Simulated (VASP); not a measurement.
# WS2 (P6_3/mmc) in VASP: electric field gradients with PBEsol

Aim: the electric field gradients of WS2 with PBEsol.

Program: VASP 6.6.1. These are calculated values, not measurements. Logs are shortened: lines on timing, memory, paths and dates and some standing lists are left out, and cuts for length are marked.

## (1) The cell of the first run

It takes space group P6_3/mmc (No. 194, hexagonal). The conventional cell has a = 3.180 Å, b = 3.180 Å, c = 12.500 Å, α = 90.00°, β = 90.00°, γ = 120.00°. W (site symmetry -6m2) has 6 S at 2.41 Å and 6 W at 3.18 Å within 3.2 Å. S (site symmetry 3m) has 3 W at 2.41 Å and 7 S at 3.12 to 3.18 Å within 3.2 Å.

## (2) Electric field gradients, PBEsol, collinear spin

INCAR

```
SYSTEM = WS2
PREC = Accurate ; ENCUT = 400
EDIFF = 1E-8 ; ISMEAR = -1
SIGMA = 0.02 ; LREAL = .False.
LASPH = .True. ; NELM = 200
ALGO = Normal ; ISIF = 2
LWAVE = .False. ; LCHARG = .False.
ISPIN = 2 ; MAGMOM = 2 2 0 0 0 0
LORBIT = 11 ; LMAXMIX = 4
GGA = PS ; LEFG = .True.
NBANDS = 39 ; GGA_COMPAT = .False.
```

KPOINTS

```
regular mesh
0
Gamma
  14 14 3
  0 0 0
```

POSCAR

```
WS2
1.0
    3.1800000000      0.0000000000      0.0000000000
   -1.5900000000      2.7539607840      0.0000000000
    0.0000000000      0.0000000000     12.5000000000
W S
2 4
Direct
    0.3333333333      0.6666666667      0.2500000000
    0.6666666667      0.3333333333      0.7500000000
    0.3333333333      0.6666666667      0.6250000000
    0.6666666667      0.3333333333      0.1250000000
    0.3333333333      0.6666666667      0.8750000000
    0.6666666667      0.3333333333      0.3750000000
```

Potentials or basis: VASP PAW PBE potentials, release 64 (W_sv, S).

On the command line:

```console
cat potpaw_PBE.64/W_sv/POTCAR potpaw_PBE.64/S/POTCAR > POTCAR
mpirun -np 1 vasp_std > vasp.out
```

OUTCAR:

```text
SYSTEM = WS2
   PREC = Accurate
   ENCUT = 400
   EDIFF = 1E-8
   ISMEAR = -1
   LREAL = .False.
   LASPH = .True.
   NELM = 200
   ISIF = 2
   ISPIN = 2
   LORBIT = 11
   GGA = PS

 ion  position               nearest neighbor table
   1  0.333  0.667  0.250-   4 2.41   6 2.41   4 2.41   6 2.41   4 2.41   6 2.41
   2  0.667  0.333  0.750-   3 2.41   5 2.41   3 2.41   5 2.41   3 2.41   5 2.41
   3  0.333  0.667  0.625-   2 2.41   2 2.41   2 2.41
   4  0.667  0.333  0.125-   1 2.41   1 2.41   1 2.41
   5  0.333  0.667  0.875-   2 2.41   2 2.41   2 2.41
   6  0.667  0.333  0.375-   1 2.41   1 2.41   1 2.41

  LATTYP: Found a hexagonal cell.
 ALAT       =     3.1800000000
 C/A-ratio  =     3.9308176101

  Lattice vectors:

 A1 = (   3.1800000000,   0.0000000000,   0.0000000000)
 A2 = (  -1.5900000000,   2.7539607840,   0.0000000000)
 A3 = (   0.0000000000,   0.0000000000,  12.5000000000)

Analysis of symmetry for initial positions (statically):
=====================================================================
 Subroutine PRICEL returns:
 Original cell was already a primitive cell.

 Routine SETGRP: Setting up the symmetry group for a
 hexagonal supercell.

 Subroutine GETGRP returns: Found 24 space group operations
 (whereof 12 operations were pure point group operations)
 out of a pool of 24 trial point group operations.

The static configuration has the point symmetry D_3d.
 The point group associated with its full space group is D_6h.

Analysis of symmetry for dynamics (positions and initial velocities):
=====================================================================
 Subroutine PRICEL returns:
 Original cell was already a primitive cell.

 Routine SETGRP: Setting up the symmetry group for a
 hexagonal supercell.

 Subroutine GETGRP returns: Found 24 space group operations
 (whereof 12 operations were pure point group operations)
 out of a pool of 24 trial point group operations.

The dynamic configuration has the point symmetry D_3d.
 The point group associated with its full space group is D_6h.

Analysis of structural, dynamic, and magnetic symmetry:
=====================================================================
 Subroutine PRICEL returns:
 Original cell was already a primitive cell.

 Routine SETGRP: Setting up the symmetry group for a
 hexagonal supercell.

 Subroutine GETGRP returns: Found 24 space group operations
 (whereof 12 operations were pure point group operations)
 out of a pool of 24 trial point group operations.

The overall configuration has the point symmetry D_3d.
 The point group associated with its full space group is D_6h.

 Subroutine INISYM returns: Found 24 space group operations
 (whereof 12 operations are pure point group operations),
 and found     1 'primitive' translations

----------------------------------------------------------------------------------------

                                     Primitive cell

  volume of cell :     109.4699

  direct lattice vectors                    reciprocal lattice vectors
     3.180000000  0.000000000  0.000000000     0.314465409  0.181556688  0.000000000
    -1.590000000  2.753960784  0.000000000     0.000000000  0.363113377  0.000000000
     0.000000000  0.000000000 12.500000000     0.000000000  0.000000000  0.080000000

  length of vectors
     3.180000000  3.180000000 12.500000000     0.363113377  0.363113377  0.080000000

  position of ions in fractional coordinates (direct lattice)
     0.333333333  0.666666667  0.250000000
     0.666666667  0.333333333  0.750000000
     0.333333333  0.666666667  0.625000000
     0.666666667  0.333333333  0.125000000
     0.333333333  0.666666667  0.875000000
     0.666666667  0.333333333  0.375000000

  ion indices of the primitive-cell ions
   primitive index   ion index
                 1           1
                 2           2
                 3           3
                 4           4
                 5           5
                 6           6

----------------------------------------------------------------------------------------

 KPOINTS: regular mesh

[... 98 lines left out ...]
 spin polarized calculation
  energy-cutoff  :      400.00
  volume of cell :      109.47
 maximum number of plane-waves:      2006
 NGX is ok and might be reduce to    24

 number of electron      51.9999990 magnetization       0.0000759

 Free energy of the ion-electron system (eV)
  ---------------------------------------------------
  ext. energy  EPLUGINS =         0.00000000
  ---------------------------------------------------
  free energy    TOTEN  =       -50.52907099 eV

  energy without entropy =      -50.52907099  energy(sigma->0) =      -50.52907099

 E-fermi :   7.4659     XC(G=0): -10.9464

 val. band max:        7.0238240713   @ k =   0.0000   0.0000   0.0000
 cond. band min:       8.0819366519   @ k =   0.2143   0.1429   0.0000
 fundamental gap:      1.0581125806
 Fermi energy:         7.4659210575

 spin component 1

 k-point     1 :       0.0000    0.0000    0.0000
  band No.  band energies     occupation
      1     -67.5652      1.00000
      2     -67.5651      1.00000
      3     -31.8121      1.00000
      4     -31.8121      1.00000
      5     -31.6557      1.00000
      6     -31.6557      1.00000
[... 973 lines left out ...]
     37      13.1895      0.00000
     38      14.6478      0.00000

 [... further k-points ...]

 spin component 2

 k-point     1 :       0.0000    0.0000    0.0000
  band No.  band energies     occupation
      1     -67.5652      1.00000
      2     -67.5651      1.00000
      3     -31.8121      1.00000
      4     -31.8121      1.00000
      5     -31.6557      1.00000
      6     -31.6557      1.00000
[... 973 lines left out ...]
     37      13.1895      0.00000
     38      14.6478      0.00000

 [... further k-points ...]

 [bands above 38 left out]

------------------------ aborting loop because EDIFF is reached ----------------------------------------

  FORCE on cell =-STRESS in cart. coord.  units (eV):
  Direction    XX          YY          ZZ          XY          YZ          ZX
  --------------------------------------------------------------------------------------
  -------------------------------------------------------------------------------------
  Total       -2.3331328     -2.3331328     -0.6580580      0.0000000      0.0000000      0.0000000
  in kB      -34.1472041    -34.1472041     -9.6311885      0.0000000      0.0000000      0.0000000
  external PRESSURE =     -25.9751989 kB  Pullay stress =       0.0000000 kB

 VOLUME and BASIS-vectors are now :
 -----------------------------------------------------------------------------
  energy-cutoff  :      400.00
  volume of cell :      109.47
      direct lattice vectors                 reciprocal lattice vectors
     3.180000000  0.000000000  0.000000000     0.314465409  0.181556688  0.000000000
    -1.590000000  2.753960784  0.000000000     0.000000000  0.363113377  0.000000000
     0.000000000  0.000000000 12.500000000     0.000000000  0.000000000  0.080000000

 POSITION                                       TOTAL-FORCE (eV/Angst)
 -----------------------------------------------------------------------------------
     -0.00000      1.83597      3.12500        -0.000000      0.000000      0.000000
      1.59000      0.91799      9.37500         0.000000      0.000000      0.000000
     -0.00000      1.83597      7.81250         0.000000      0.000000      0.132633
      1.59000      0.91799      1.56250        -0.000000      0.000000      0.132633
     -0.00000      1.83597     10.93750         0.000000      0.000000     -0.132633
      1.59000      0.91799      4.68750        -0.000000     -0.000000     -0.132633
 -----------------------------------------------------------------------------------
    total drift:                               -0.000000      0.000000     -0.000000

  FREE ENERGIE OF THE ION-ELECTRON SYSTEM (eV)
  ---------------------------------------------------
  free  energy   TOTEN  =       -50.5290709930 eV

  energy  without entropy=      -50.5290709930  energy(sigma->0) =      -50.52907099

 Electric field gradients (V/A^2)
---------------------------------------------------------------------
 ion       V_xx      V_yy      V_zz      V_xy      V_xz      V_yz
---------------------------------------------------------------------
   1      79.222    79.222  -158.444     0.000     0.000    -0.000
   2      79.222    79.222  -158.444     0.000    -0.000     0.000
   3      23.425    23.426   -46.850     0.001    -0.000     0.000
   4      23.425    23.426   -46.850     0.001     0.000    -0.000
   5      23.425    23.426   -46.850     0.001     0.000    -0.000
   6      23.425    23.426   -46.850     0.001    -0.000     0.000
---------------------------------------------------------------------

 Electric field gradients after diagonalization (V/A^2)
 (convention: |V_zz| > |V_xx| > |V_yy|)
----------------------------------------------------------------------
 ion       V_xx      V_yy      V_zz     asymmetry (V_yy - V_xx)/ V_zz
----------------------------------------------------------------------
   1      79.222    79.222  -158.444       0.000
   2      79.222    79.222  -158.444       0.000
   3      23.426    23.425   -46.850       0.000
   4      23.426    23.425   -46.850       0.000
   5      23.426    23.425   -46.850       0.000
   6      23.426    23.425   -46.850       0.000
----------------------------------------------------------------------

           NMR quadrupolar parameters

 Cq : quadrupolar parameter    Cq=e*Q*V_zz/h
 eta: asymmetry parameters     (V_yy - V_xx)/ V_zz
 Q  : nuclear electric quadrupole moment in mb (millibarn)
----------------------------------------------------------------------
 ion       Cq(MHz)       eta       Q (mb)
----------------------------------------------------------------------
   1      -0.383       0.000       1.000
   2      -0.383       0.000       1.000
   3      -0.113       0.000       1.000
   4      -0.113       0.000       1.000
   5      -0.113       0.000       1.000
   6      -0.113       0.000       1.000
----------------------------------------------------------------------

 total charge

# of ion       s       p       d       tot
------------------------------------------
    1        2.323   6.327   3.390  12.040
    2        2.323   6.327   3.390  12.040
    3        1.353   2.339   0.000   3.692
    4        1.353   2.339   0.000   3.692
    5        1.353   2.339   0.000   3.692
    6        1.353   2.339   0.000   3.692
--------------------------------------------------
tot         10.056  22.011   6.780  38.848

 magnetization (x)

# of ion       s       p       d       tot
------------------------------------------
    1       -0.000  -0.000  -0.000  -0.000
    2       -0.000  -0.000  -0.000  -0.000
    3       -0.000   0.000   0.000  -0.000
    4       -0.000   0.000   0.000  -0.000
    5       -0.000   0.000   0.000  -0.000
    6       -0.000   0.000   0.000  -0.000
--------------------------------------------------
tot         -0.000  -0.000  -0.000  -0.000
```

It took 9 min on 1 thread of Intel Xeon 8259CL, shared host; peak memory 0.37 GiB.

What came out:

```
Free energy                                           : -50.5291 eV
Pressure                                              : -2.6 GPa
Largest force                                         : 0.133 eV/Å
Band gap on the k mesh                                : 1.06 eV (least direct gap 1.90 eV)
Net moment                                            : 0.00 μB per cell
Largest electric field gradient by atom               : W -158.4; S -46.9 V/Å²
Valence electrons inside the program's atomic spheres : W 12.04; S 3.69
```

Forces in eV/Å, atoms in the order of the input:
```
W    0.000  0.000  0.000
W    0.000  0.000  0.000
S    0.000  0.000  0.133
S    0.000  0.000  0.133
S    0.000  0.000 -0.133
S    0.000  0.000 -0.133
```

Stress tensor (GPa, compression positive):
```
-3.41  0.00  0.00
 0.00 -3.41  0.00
 0.00  0.00 -0.96
```

Electric field gradients, principal values (V/Å²):
```csv
atom,least,middle,greatest (by size)
1 W,79.222,79.222,-158.444
2 W,79.222,79.222,-158.444
3 S,23.425,23.426,-46.850
4 S,23.425,23.426,-46.850
5 S,23.425,23.426,-46.850
6 S,23.425,23.426,-46.850
```

Caveat: without QUAD_EFG the Cq values of the log hold for a quadrupole moment of 1 mb, not for the nuclei; the PAW data sets were made with another functional, which shifts forces and pressure a little; spin-orbit coupling is left out, which moves the levels of the heavy elements; this functional lacks dispersion, which binds layers or chains, so the pressure and a relaxed spacing across them are unreliable. A k mesh can miss the band edges.
